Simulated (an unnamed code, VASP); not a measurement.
Zn2CdSe3: VASP beside the unnamed code

The input INCAR:

```
PREC     = Accurate       # precision mode
ENCUT    = 600            # plane-wave cutoff, eV
EDIFF    = 1E-7           # SCF threshold, eV
ISMEAR   = 0              # smearing method
SIGMA    = 0.02           # smearing width, eV
LREAL    = False          # projectors in reciprocal space
LASPH    = True           # aspherical terms in the spheres
NELM     = 80             # most SCF steps
ALGO     = Normal         # electronic algorithm
ISIF     = 3              # what is computed and relaxed
LWAVE    = False          # write WAVECAR
LCHARG   = False          # write CHGCAR
GGA      = PE             # functional
IBRION   = 2              # ionic algorithm
NSW      = 100            # ionic steps
EDIFFG   = -0.01          # ionic threshold
```

The input KPOINTS:

```
Automatic mesh
0
Gamma
  6 6 4
```

The input POSCAR:

```
Zn2CdSe3
1.0
    4.1545905805      0.0000000000      0.0000000000
   -2.0772952902      3.5979809850      0.0000000000
    0.0000000000      0.0000000000     10.2564617252
Zn Cd Se
2 1 3
Direct
    0.0000000000      0.0000000000      0.0073486427
    0.6666666667      0.3333333333      0.3250097975
    0.3333333333      0.6666666667      0.6705969023
    0.0000000000      0.0000000000      0.2495774047
    0.6666666667      0.3333333333      0.5664066413
    0.3333333333      0.6666666667      0.9310606115
```

Input for the unnamed code:

```yaml
crystal:
  lattice:
    - [4.1545905805, 0.0, 0.0]
    - [-2.0772952902, 3.597980985, 0.0]
    - [0.0, 0.0, 10.2564617252]
  atoms:
    - { symbol: Zn, position: [0.0, 0.0, 0.0073486427] }
    - { symbol: Zn, position: [0.6666666667, 0.3333333333, 0.3250097975] }
    - { symbol: Cd, position: [0.3333333333, 0.6666666667, 0.6705969023] }
    - { symbol: Se, position: [0.0, 0.0, 0.2495774047] }
    - { symbol: Se, position: [0.6666666667, 0.3333333333, 0.5664066413] }
    - { symbol: Se, position: [0.3333333333, 0.6666666667, 0.9310606115] }
basis:
  ecutwfc: 420
kpoints:
  mp_grid: { grid: [6, 6, 4] }
hamiltonian:
  xc: pbe
scf:
  occupations: { method: gaussian, width: 0.02 }
output:
  forces: true
  stress: true
  eigenvalues: true
relax:
  adjacent_minimum: "off"
  f_tol: 0.01
  max_steps: 80
  cell: { stress_tol: 0.05 }
```

Alike in both runs: task relaxation of cell and atoms; functional PBE; k mesh 6 × 6 × 4; occupations gaussian, width 0.02 eV; no spin polarisation.

```csv
,VASP,unnamed code
version,VASP 6.6.1,unnamed code
potentials or method,"VASP PAW PBE potentials, release 64 (Zn, Cd, Se)","scalar-relativistic, plane waves, PAW"
plane-wave cutoff (eV),600,420
valence electrons in the cell,54,92
```

|  | VASP | unnamed code | unnamed code less VASP |
| --- | --- | --- | --- |
| gap on the k mesh at the Fermi level, each at its own relaxed structure (eV) | 0.69 | 0.70 | +0.014 |
| relaxed volume (Å³/atom) | 25.64 | 25.53 | -0.114 |
| relaxed length of the cell vector where the two differ most in proportion (Å) | 4.160 | 4.154 | -0.0069 |

VASP's potentials hold 54 valence electrons a cell and the unnamed code's 92, so a difference there can come from the potentials and not from the codes.

How long it took:

|  | VASP | unnamed code |
| --- | --- | --- |
| wall time | not given | 28 s |
| run on | 1 core | 1 thread |
| processor | Intel Xeon Platinum 8488C (Sapphire Rapids) | Intel Xeon 6975P-C (Granite Rapids) |
| launch command | `mpirun -np 1 vasp_std > vasp.out` | `dft run input.yaml --threads 1 --pin off --max-ram 2560MiB --backend cpu --events-out ev --progress --plain --runs-dir out` |

Each run was timed once on a host shared with other jobs, which can slow it. The unnamed code's time covers its whole relaxation, of 3 steps. The unnamed code was a development build. These times show the scale of the cost.
